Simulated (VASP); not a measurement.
# Ta2Nb3B (P4mm) in VASP: notebook

Ta2Nb3B is run at these levels: PBE; tasks: single point.

Everything below comes from runs of VASP 6.6.1. Logs are shortened: lines on timing, memory, paths and dates and some standing lists are left out, and cuts for length are marked.

## 1. The cell of the first run

The structure is tetragonal, space group P4mm (No. 99). Conventional cell: a = 3.225 Å, b = 3.225 Å, c = 9.272 Å, α = 90.00°, β = 90.00°, γ = 90.00°. Ta (site symmetry 4mm) has 6 Nb at 2.52 to 3.37 Å and 4 B at 2.57 Å and 4 Ta at 3.22 Å within 3.4 Å. Within 3.7 Å of Ta (site symmetry 4mm) lie 9 Nb at 2.84 to 3.39 Å and 1 B at 3.03 Å and 4 Ta at 3.22 Å. Within 3.7 Å of Nb (site symmetry 4mm) lie 5 Ta at 2.84 to 3.37 Å and 9 Nb at 2.84 to 3.38 Å. Nb (site symmetry 4mm) has 5 Ta at 2.52 to 2.84 Å and 4 B at 2.65 Å and 5 Nb at 3.22 to 3.38 Å within 3.4 Å. Nb (site symmetry 4mm) has 5 Ta at 2.83 to 3.39 Å and 8 Nb at 2.84 to 3.22 Å and 1 B at 2.85 Å within 3.7 Å. Within 3.4 Å of B (site symmetry 4mm) lie 5 Ta at 2.57 to 3.03 Å and 5 Nb at 2.65 to 2.85 Å and 4 B at 3.22 Å.

The cell was generated, and may not be a known phase.

## 2. Single point, PBE

INCAR reads:

```
SYSTEM = Ta2Nb3B
  PREC = Accurate
  ENCUT = 500
  EDIFF = 1E-6
  ISMEAR = 0
  SIGMA = 0.2
  LREAL = .False.
  LASPH = .True.
  NELM = 120
  ALGO = Normal
  ISIF = 2
  LWAVE = .False.
  LCHARG = .False.
  GGA = PE
  NBANDS = 41
  GGA_COMPAT = .False.
```

KPOINTS reads:

```
regular mesh
0
Gamma
  5 5 2
  0 0 0
```

POSCAR reads:

```
Ta2Nb3B
1.0
    3.2247140204      0.0000000000      0.0000000000
    0.0000000000      3.2247140204      0.0000000000
    0.0000000000      0.0000000000      9.2724291378
Ta Nb B
2 3 1
Direct
    0.0000000000      0.0000000000      0.0320080275
    0.5000000000      0.5000000000      0.4854293839
    0.0000000000      0.0000000000      0.6684229446
    0.0000000000      0.0000000000      0.3037068359
    0.5000000000      0.5000000000      0.8515408800
    0.5000000000      0.5000000000      0.1588908881
```

Potentials or basis: VASP PAW PBE potentials, release 64 (Ta_pv, Nb_sv, B).

Command:

```sh
cat potpaw_PBE.64/Ta_pv/POTCAR potpaw_PBE.64/Nb_sv/POTCAR potpaw_PBE.64/B/POTCAR > POTCAR
mpirun -np 1 vasp_std > vasp.out
```

OUTCAR:

```text
SYSTEM = Ta2Nb3B
   PREC = Accurate
   ENCUT = 500
   EDIFF = 1E-6
   ISMEAR = 0
   LREAL = .False.
   LASPH = .True.
   NELM = 120
   ISIF = 2
   GGA = PE

 ion  position               nearest neighbor table
   1  0.000  0.000  0.032-   4 2.52   6 2.57   6 2.57   6 2.57   6 2.57   5 2.83   5 2.83   5 2.83
                             5 2.83
   2  0.500  0.500  0.485-   4 2.84   4 2.84   4 2.84   4 2.84   3 2.84   3 2.84   3 2.84   3 2.84

   3  0.000  0.000  0.668-   2 2.84   2 2.84   2 2.84   2 2.84   5 2.84   5 2.84   5 2.84   5 2.84

   4  0.000  0.000  0.304-   1 2.52   2 2.84   2 2.84   2 2.84   2 2.84
   5  0.500  0.500  0.852-   1 2.83   1 2.83   1 2.83   1 2.83   3 2.84   3 2.84   3 2.84   3 2.84

   6  0.500  0.500  0.159-   1 2.57   1 2.57   1 2.57   1 2.57

  LATTYP: Found a simple tetragonal cell.
 ALAT       =     3.2247140204
 C/A-ratio  =     2.8754268066

  Lattice vectors:

 A1 = (   3.2247140204,   0.0000000000,   0.0000000000)
 A2 = (   0.0000000000,   3.2247140204,   0.0000000000)
 A3 = (   0.0000000000,   0.0000000000,   9.2724291378)

Analysis of symmetry for initial positions (statically):
=====================================================================
 Subroutine PRICEL returns:
 Original cell was already a primitive cell.

 Routine SETGRP: Setting up the symmetry group for a
 simple tetragonal supercell.

 Subroutine GETGRP returns: Found  8 space group operations
 (whereof  8 operations were pure point group operations)
 out of a pool of 16 trial point group operations.

The static configuration has the point symmetry C_4v.

Analysis of symmetry for dynamics (positions and initial velocities):
=====================================================================
 Subroutine PRICEL returns:
 Original cell was already a primitive cell.

 Routine SETGRP: Setting up the symmetry group for a
 simple tetragonal supercell.

 Subroutine GETGRP returns: Found  8 space group operations
 (whereof  8 operations were pure point group operations)
 out of a pool of 16 trial point group operations.

The dynamic configuration has the point symmetry C_4v.

 Subroutine INISYM returns: Found  8 space group operations
 (whereof  8 operations are pure point group operations),
 and found     1 'primitive' translations

----------------------------------------------------------------------------------------

                                     Primitive cell

  volume of cell :      96.4220

  direct lattice vectors                    reciprocal lattice vectors
     3.224714020  0.000000000  0.000000000     0.310105018  0.000000000  0.000000000
     0.000000000  3.224714020  0.000000000     0.000000000  0.310105018  0.000000000
     0.000000000  0.000000000  9.272429138     0.000000000  0.000000000  0.107846605

  length of vectors
     3.224714020  3.224714020  9.272429138     0.310105018  0.310105018  0.107846605

  position of ions in fractional coordinates (direct lattice)
     0.000000000  0.000000000  0.032008027
     0.500000000  0.500000000  0.485429384
     0.000000000  0.000000000  0.668422945
     0.000000000  0.000000000  0.303706836
     0.500000000  0.500000000  0.851540880
     0.500000000  0.500000000  0.158890888

  ion indices of the primitive-cell ions
   primitive index   ion index
                 1           1
                 2           2
                 3           3
                 4           4
                 5           5
                 6           6

----------------------------------------------------------------------------------------

 KPOINTS: regular mesh

Automatic generation of k-mesh.
 Grid dimensions read from file:
 generate k-points for:    5    5    2

 Generating k-lattice:

  Cartesian coordinates                     Fractional coordinates (reciprocal lattice)
     0.062021004  0.000000000  0.000000000     0.200000000  0.000000000  0.000000000
     0.000000000  0.062021004  0.000000000     0.000000000  0.200000000  0.000000000
     0.000000000  0.000000000  0.053923302     0.000000000  0.000000000  0.500000000

  Length of vectors
     0.062021004  0.062021004  0.053923302

  Shift w.r.t. Gamma in fractional coordinates (k-lattice)
     0.000000000  0.000000000  0.000000000

 Subroutine IBZKPT returns following result:
 ===========================================

 Found     12 irreducible k-points:

 Following reciprocal coordinates:
            Coordinates               Weight
  0.000000  0.000000  0.000000      1.000000
  0.200000  0.000000  0.000000      4.000000
  0.400000  0.000000  0.000000      4.000000
  0.200000  0.200000  0.000000      4.000000
  0.400000  0.200000  0.000000      8.000000
  0.400000  0.400000  0.000000      4.000000
  0.000000  0.000000  0.500000      1.000000
  0.200000  0.000000  0.500000      4.000000
  0.400000  0.000000  0.500000      4.000000
  0.200000  0.200000  0.500000      4.000000
  0.400000  0.200000  0.500000      8.000000
  0.400000  0.400000  0.500000      4.000000
   k-points           NKPTS =     12   k-points in BZ     NKDIM =     12   number of bands    NBANDS=     41
   number of dos      NEDOS =    301   number of ions     NIONS =      6
   total plane-waves  NPLWV =  40320
   dimension x,y,z NGX =    24 NGY =   24 NGZ =   70
   dimension x,y,z NGXF=    48 NGYF=   48 NGZF=  140
   ions per type =               2   3   1
   NGX,Y,Z   is equivalent  to a cutoff of  12.37, 12.37, 12.55 a.u.
   NGXF,Y,Z  is equivalent  to a cutoff of  24.75, 24.75, 25.10 a.u.
 SYSTEM =  Ta2Nb3B
   PREC   = accura    normal or accurate (medium, high low for compatibility)
   ISTART =      0    job   : 0-new  1-cont  2-samecut
   ICHARG =      2    charge: 1-file 2-atom 10-const
   ISPIN  =      1    spin polarized calculation?
   LNONCOLLINEAR =      F non collinear calculations
   LSORBIT =      F    spin-orbit coupling
   LASPH  =      T    aspherical Exc in radial PAW
   ENCUT  =  500.0 eV  36.75 Ry    6.06 a.u.   5.88  5.88 16.91*2*pi/ulx,y,z
   NELM   =    120;   NELMIN=  2; NELMDL= -5     # of ELM steps
   EDIFF  = 0.1E-05   stopping-criterion for ELM
   LREAL  =      F    real-space projection
   EDIFFG = 0.1E-04   stopping-criterion for IOM
   NSW    =      0    number of steps for IOM
   IBRION =     -1    ionic relax: 0-MD 1-quasi-New 2-CG
   NFREE  =      0    steps in history (QN), initial steepest desc. (CG)
   ISIF   =      2    stress and relaxation
   ISYM   =      2    0-nonsym 1-usesym 2-fastsym
   POTIM  = 0.5000    time-step for ionic-motion
   TEBEG  =    0.0;   TEEND  =   0.0 temperature during run
   PSTRESS=    0.0 pullay stress
   NELECT =      64.0000    total number of electrons
   NUPDOWN=      -1.0000    fix difference up-down
   EMIN   =  10.00;   EMAX   =-10.00  energy-range for DOS
   EFERMI =   0.00;   METHOD = LEGACY
   ISMEAR =     0;   SIGMA  =   0.20  broadening in eV -4-tet -1-fermi 0-gaus
   EFERMI_NEDOS =   21; number of points for ismear=-14 and -15
   IALGO  =     38    algorithm
   IMIX   =      4    mixing-type and parameters
     AMIX     =   0.40;   BMIX     =  1.00
     AMIX_MAG =   1.60;   BMIX_MAG =  1.00
  volume/ion in A,a.u.               =      16.07       108.45
  Fermi-wavevector in a.u.,A,eV,Ry     =   1.428048  2.698620 27.746653  2.039321
  Thomas-Fermi vector in A             =   2.548152
   LORBIT       =      0    0 simple, 1 ext, 2 COOP (PROOUT), +10 PAW based schemes
   GGA     = PE    functional components
   LHFCALC =     F    Hartree Fock is set to
   AEXX    =    0.0000 exact exchange contribution
   IVDW    =     0    specifies the selected vdW correction
   LEPSILON=     F    determine dielectric tensor
   LRPA    =     F    only Hartree local field effects (RPA)
 non-spin polarized calculation
 Gauss-broadening in eV      SIGMA  =   0.20
  energy-cutoff  :      500.00
  volume of cell :       96.42
 maximum number of plane-waves:      2470
 NGX is ok and might be reduce to    24

 number of electron      63.9999997 magnetization

 Free energy of the ion-electron system (eV)
  ---------------------------------------------------
  ext. energy  EPLUGINS =         0.00000000
  ---------------------------------------------------
  free energy    TOTEN  =       -60.94478187 eV

  energy without entropy =      -60.87377038  energy(sigma->0) =      -60.90927613

 E-fermi :   9.0323     XC(G=0): -12.5598

 val. band max:        9.0269581203   @ k =   0.0000   0.0000   0.5000
 cond. band min:       9.0808903346   @ k =   0.4000   0.0000   0.0000
 fundamental gap:      0.0539322144
 Fermi energy:         9.0323088397

 k-point     1 :       0.0000    0.0000    0.0000
  band No.  band energies     occupation
      1     -45.5412      2.00000
      2     -45.2700      2.00000
      3     -45.0347      2.00000
      4     -25.3212      2.00000
      5     -24.9827      2.00000
      6     -24.9827      2.00000
[... 33 lines left out ...]
     40      11.5844      0.00000
     41      11.9978      0.00000

 k-point     2 :       0.2000    0.0000    0.0000
  band No.  band energies     occupation
      1     -45.5324      2.00000
      2     -45.2410      2.00000
      3     -45.0458      2.00000
      4     -25.3166      2.00000
      5     -25.0817      2.00000
      6     -24.9700      2.00000
[... 33 lines left out ...]
     40      11.4449      0.00000
     41      12.1553      0.00000

 k-point     3 :       0.4000    0.0000    0.0000
  band No.  band energies     occupation
      1     -45.5179      2.00000
      2     -45.1785      2.00000
      3     -45.0793      2.00000
      4     -25.3108      2.00000
      5     -25.2370      2.00000
      6     -24.9493      2.00000
[... 347 lines left out ...]
      2     -45.1647      2.00000
      3     -45.0744      2.00000
      4     -25.2936      2.00000
      5     -25.2256      2.00000
      6     -25.0498      2.00000
[... 33 lines left out ...]
     40      12.2911      0.00000
     41      12.7437      0.00000

 k-point    12 :       0.4000    0.4000    0.5000
  band No.  band energies     occupation
      1     -45.4944      2.00000
      2     -45.1412      2.00000
      3     -45.0677      2.00000
      4     -25.2627      2.00000
      5     -25.2087      2.00000
      6     -25.2071      2.00000
[... 33 lines left out ...]
     40      13.0973      0.00000
     41      13.3360      0.00000

------------------------ aborting loop because EDIFF is reached ----------------------------------------

  FORCE on cell =-STRESS in cart. coord.  units (eV):
  Direction    XX          YY          ZZ          XY          YZ          ZX
  --------------------------------------------------------------------------------------
  -------------------------------------------------------------------------------------
  Total        0.0166631      0.0166631      0.0586594      0.0000000      0.0000000     -0.0000000
  in kB        0.2768789      0.2768789      0.9747029      0.0000000      0.0000000     -0.0000000
  external PRESSURE =       0.5094869 kB  Pullay stress =       0.0000000 kB

 VOLUME and BASIS-vectors are now :
 -----------------------------------------------------------------------------
  energy-cutoff  :      500.00
  volume of cell :       96.42
      direct lattice vectors                 reciprocal lattice vectors
     3.224714020  0.000000000  0.000000000     0.310105018  0.000000000  0.000000000
     0.000000000  3.224714020  0.000000000     0.000000000  0.310105018  0.000000000
     0.000000000  0.000000000  9.272429138     0.000000000  0.000000000  0.107846605

 POSITION                                       TOTAL-FORCE (eV/Angst)
 -----------------------------------------------------------------------------------
      0.00000      0.00000      0.29679        -0.000000     -0.000000     -0.103677
      1.61236      1.61236      4.50111         0.000000     -0.000000     -0.005052
      0.00000      0.00000      6.19790        -0.000000     -0.000000      0.060845
      0.00000      0.00000      2.81610        -0.000000     -0.000000      0.005671
      1.61236      1.61236      7.89585        -0.000000      0.000000     -0.017379
      1.61236      1.61236      1.47330        -0.000000     -0.000000      0.059593
 -----------------------------------------------------------------------------------
    total drift:                                0.000000     -0.000000     -0.000380

  FREE ENERGIE OF THE ION-ELECTRON SYSTEM (eV)
  ---------------------------------------------------
  free  energy   TOTEN  =       -60.9447818742 eV

  energy  without entropy=      -60.8737703769  energy(sigma->0) =      -60.90927613
```

It took 50 s on 1 thread of Intel Xeon 8481C, shared host; peak memory 0.21 GiB.

What came out:

```
Free energy            : -60.9448 eV
Pressure               : 0.1 GPa
Largest force          : 0.104 eV/Å
Band gap on the k mesh : zero (bands 32 and 33 overlap by 1.21 eV)
```

Forces on the atoms (eV/Å):
```
Ta   0.000  0.000 -0.104
Ta   0.000  0.000 -0.005
Nb   0.000  0.000  0.061
Nb   0.000  0.000  0.006
Nb   0.000  0.000 -0.017
B    0.000  0.000  0.060
```

Levels at points of the mesh, in eV from the Fermi level:
| k point | band 27 | band 28 | band 29 | band 30 | band 31 | band 32 | band 33 | band 34 | band 35 | band 36 |
| --- | --- | --- | --- | --- | --- | --- | --- | --- | --- | --- |
| (0.00, 0.00, 0.00) | -1.10 | -1.10 | -1.01 | 0.26 | 0.26 | 0.84 | 0.89 | 1.22 | 1.22 | 1.74 |
| (0.00, 0.00, 0.50) | -1.09 | -1.08 | -1.08 | -0.01 | 0.30 | 0.30 | 0.88 | 0.88 | 0.97 | 1.48 |

Caveat: the k points lie up to 0.39 Å⁻¹ apart, too coarse for converged energies and pressures of a metal; spin-orbit coupling is left out, which moves the levels of the heavy elements.

## 3. Single point, PBE

This run uses another cell than the first one, of 18.13 Å³/atom.

INCAR reads:

```
SYSTEM = Ta2Nb3B
PREC = Accurate
ENCUT = 500
EDIFF = 1E-6
ISMEAR = 0
SIGMA = 0.2
LREAL = .False.
LASPH = .True.
NELM = 120
ALGO = Normal
ISIF = 2
LWAVE = .False.
LCHARG = .False.
GGA = PE
NBANDS = 41
GGA_COMPAT = .False.
```

KPOINTS reads:

```
regular mesh
0
Gamma
  4 4 3
  0 0 0
```

POSCAR reads:

```
Ta2Nb3B
1.0
    4.2329392303      0.0000000000      0.0000000000
    0.0000000000      4.2329392303      0.0000000000
    0.0000000000      0.0000000000      6.0707070493
Ta Nb B
2 3 1
Direct
    0.5000000000      0.0000000000     -0.0047705806
    0.0000000000      0.5000000000     -0.0047705806
    0.5000000000      0.5000000000      0.2731533077
    0.5000000000      0.0000000000      0.5470951395
    0.0000000000      0.5000000000      0.5470951395
    0.5000000000      0.5000000000      0.7745704045
```

Potentials or basis: VASP PAW PBE potentials, release 64 (Ta_pv, Nb_sv, B).

Command:

```sh
cat potpaw_PBE.64/Ta_pv/POTCAR potpaw_PBE.64/Nb_sv/POTCAR potpaw_PBE.64/B/POTCAR > POTCAR
mpirun -np 1 vasp_std > vasp.out
```

OUTCAR:

```text
SYSTEM = Ta2Nb3B
   PREC = Accurate
   ENCUT = 500
   EDIFF = 1E-6
   ISMEAR = 0
   LREAL = .False.
   LASPH = .True.
   NELM = 120
   ISIF = 2
   GGA = PE

 ion  position               nearest neighbor table
   1  0.500  0.000  0.995-   6 2.50   6 2.50   3 2.71   3 2.71   4 2.72   2 2.99   2 2.99   2 2.99
                             2 2.99
   2  0.000  0.500  0.995-   6 2.50   6 2.50   3 2.71   3 2.71   5 2.72   1 2.99   1 2.99   1 2.99
                             1 2.99
   3  0.500  0.500  0.273-   4 2.69   5 2.69   4 2.69   5 2.69   1 2.71   1 2.71   2 2.71   2 2.71

   4  0.500  0.000  0.547-   6 2.53   6 2.53   3 2.69   3 2.69   1 2.72   5 2.99   5 2.99   5 2.99
                             5 2.99
   5  0.000  0.500  0.547-   6 2.53   6 2.53   3 2.69   3 2.69   2 2.72   4 2.99   4 2.99   4 2.99
[... 724 lines left out ...]
  Total       -0.0744025     -0.0744025      0.3368649      0.0000000      0.0000000      0.0000000
  in kB       -1.0959099     -1.0959099      4.9618435      0.0000000      0.0000000      0.0000000
  external PRESSURE =       0.9233412 kB  Pullay stress =       0.0000000 kB

 VOLUME and BASIS-vectors are now :
 -----------------------------------------------------------------------------
  energy-cutoff  :      500.00
  volume of cell :      108.77
      direct lattice vectors                 reciprocal lattice vectors
     4.232939230  0.000000000  0.000000000     0.236242465  0.000000000  0.000000000
     0.000000000  4.232939230  0.000000000     0.000000000  0.236242465  0.000000000
     0.000000000  0.000000000  6.070707049     0.000000000  0.000000000  0.164725458

 POSITION                                       TOTAL-FORCE (eV/Angst)
 -----------------------------------------------------------------------------------
      2.11647      0.00000      6.04175         0.000000      0.000000      0.020245
      0.00000      2.11647      6.04175         0.000000      0.000000      0.020245
      2.11647      2.11647      1.65823        -0.000000     -0.000000      0.049496
      2.11647      0.00000      3.32125         0.000000      0.000000     -0.026589
      0.00000      2.11647      3.32125         0.000000      0.000000     -0.026589
      2.11647      2.11647      4.70219         0.000000      0.000000     -0.036807
 -----------------------------------------------------------------------------------
    total drift:                                0.000000      0.000000      0.000572

  FREE ENERGIE OF THE ION-ELECTRON SYSTEM (eV)
  ---------------------------------------------------
  free  energy   TOTEN  =       -56.9499192165 eV

  energy  without entropy=      -56.8563028941  energy(sigma->0) =      -56.90311106
```

Wall time 56 s (1 thread of Intel Xeon 8481C, shared host); peak memory 0.23 GiB.

Results:

```
Free energy            : -56.9499 eV
Pressure               : 0.1 GPa
Largest force          : 0.049 eV/Å
Band gap on the k mesh : zero (bands 32 and 33 overlap by 0.67 eV)
```

Forces on the atoms (eV/Å):
```
Ta   0.000  0.000  0.020
Ta   0.000  0.000  0.020
Nb   0.000  0.000  0.049
Nb   0.000  0.000 -0.027
Nb   0.000  0.000 -0.027
B    0.000  0.000 -0.037
```

Stress tensor (GPa, compression positive):
```
-0.11  0.00  0.00
 0.00 -0.11  0.00
 0.00  0.00  0.50
```

Caveat: the k points lie up to 0.37 Å⁻¹ apart, too coarse for converged energies and pressures of a metal; spin-orbit coupling is left out, which moves the levels of the heavy elements.

The gap in the log of VASP goes by the Fermi energy; the results here count the filled bands.